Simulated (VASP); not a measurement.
A run of VASP 6.6.1 is set up as follows.

Contents of POSCAR:

```
Ag
1.0
   -6.1565345400      6.1565345400      0.0000000000
   -6.1565345400      0.0000000000      6.1565345400
    0.0000000000      6.1565345400      6.1565345400
Ag
27
Direct
    0.0000000000      0.0000000000      0.0000000000
    0.3333333333      0.0000000000      0.0000000000
    0.0000000000      0.3333333333      0.0000000000
    0.0000000000      0.0000000000      0.3333333333
    0.6666666667      0.0000000000      0.0000000000
    0.3333333333      0.3333333333      0.0000000000
    0.3333333333      0.0000000000      0.3333333333
    0.0000000000      0.6666666667      0.0000000000
    0.0000000000      0.3333333333      0.3333333333
    0.0000000000      0.0000000000      0.6666666667
    0.6666666667      0.3333333333      0.0000000000
    0.6666666667      0.0000000000      0.3333333333
    0.3333333333      0.6666666667      0.0000000000
    0.3333333333      0.3333333333      0.3333333333
    0.3333333333      0.0000000000      0.6666666667
    0.0000000000      0.6666666667      0.3333333333
    0.0000000000      0.3333333333      0.6666666667
    0.6666666667      0.6666666667      0.0000000000
    0.6666666667      0.3333333333      0.3333333333
    0.6666666667      0.0000000000      0.6666666667
    0.3333333333      0.6666666667      0.3333333333
    0.3333333333      0.3333333333      0.6666666667
    0.0000000000      0.6666666667      0.6666666667
    0.6666666667      0.6666666667      0.3333333333
    0.6666666667      0.3333333333      0.6666666667
    0.3333333333      0.6666666667      0.6666666667
    0.6666666667      0.6666666667      0.6666666667
```

The input INCAR.step1:

```
SYSTEM = Ag
PREC     = Accurate       ! precision mode
ENCUT    = 550            ! plane-wave cutoff, eV
ISMEAR   = 0              ! smearing method
SIGMA    = 0.1            ! smearing width, eV
LREAL    = .False.        ! projectors in reciprocal space
LASPH    = .True.         ! aspherical terms in the spheres
NELM     = 120            ! most SCF steps
NBANDS   = 168            ! bands
GGA      = PE             ! functional
ALGO     = Normal         ! electronic algorithm
EDIFF    = 1E-5           ! SCF threshold, eV
LWAVE    = .True.         ! write WAVECAR
LCHARG   = .False.        ! write CHGCAR
GGA_COMPAT= .False.      
KPAR     = 4
```

File INCAR.step2:

```
SYSTEM = Ag
PREC     = Accurate       ! precision mode
ENCUT    = 550            ! plane-wave cutoff, eV
EDIFF    = 1E-6           ! SCF threshold, eV
ISMEAR   = 0              ! smearing method
SIGMA    = 0.1            ! smearing width, eV
LREAL    = .False.        ! projectors in reciprocal space
LASPH    = .True.         ! aspherical terms in the spheres
NELM     = 120            ! most SCF steps
ALGO     = Normal         ! electronic algorithm
ISIF     = 2              ! what is computed and relaxed
LWAVE    = .False.        ! write WAVECAR
LCHARG   = .True.         ! write CHGCAR
METAGGA  = R2SCAN         ! meta-GGA
LMIXTAU  = .True.       
LVHAR    = .True.       
NBANDS   = 168            ! bands
ISTART   = 1            
GGA_COMPAT= .False.      
KPAR     = 4
```

Contents of KPOINTS:

```
regular mesh
0
Gamma
  4 4 4
  0 0 0
```

Potentials or basis: VASP PAW PBE potentials, release 64 (Ag).

Run with:

```console
$ cat potpaw_PBE.64/Ag/POTCAR > POTCAR
$ cp INCAR.step1 INCAR
$ mpirun -np 4 vasp_std > vasp.out
$ cp INCAR.step2 INCAR
$ mpirun -np 4 vasp_std > vasp.out
```

(1) What does it give for the band gap on the k mesh?

(2) Predict the pressure.

Answers

(1) zero (an odd number of electrons rules out a gap without spin polarisation).

(2) 0.3 GPa.

Caveat: the PAW data sets were made with another functional, which shifts forces and pressure a little.

The r2SCAN single point behind this (27 atoms in its input) took 39 min of wall time on 4 MPI ranks of virtual AMD Turin. The host was shared with other jobs.
